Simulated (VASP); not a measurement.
C:

```xyz
1
Lattice="0.0000 1.5430 1.5430 1.5430 0.0000 1.5430 1.5430 1.5430 0.0000" Properties=species:S:1:pos:R:3 pbc="T T T"
C     0.0000    0.0000    0.0000
```

Base run:

* Program: VASP 6.6.1
* Functional: LDA
* Potentials or basis: VASP PAW LDA potentials, release 64 (C)
* Cutoff: 520 eV
* k mesh: 16 × 16 × 16
* Occupations: fermi-dirac, width 0.03 eV
* Spin: no spin polarisation

Its results: band gap on the k mesh zero (band 2 reaches 15.35 eV, above the bottom of band 3 at 4.04 eV); pressure -9.7 GPa.

Task: The run is repeated on the same cell with these changes: functional from LDA to r2SCAN; potentials or basis from VASP PAW LDA potentials, release 64 (C) to VASP PAW PBE potentials, release 64 (C). What comes out?

Result: Band gap on the k mesh zero (band 2 reaches 16.16 eV, above the bottom of band 3 at 3.90 eV); pressure 2.1 GPa.

Caveats: the PAW data sets were made with another functional, which shifts forces and pressure a little (some runs).

Cost: of two timed runs behind this, the shorter needed 4.9 s of wall time and the longer 26 s, on one MPI rank of Intel Xeon Platinum 8259CL (Skylake/Cascade Lake). Launch command: `mpirun -np 1 vasp_std > vasp.out`. The hosts were shared with other jobs.
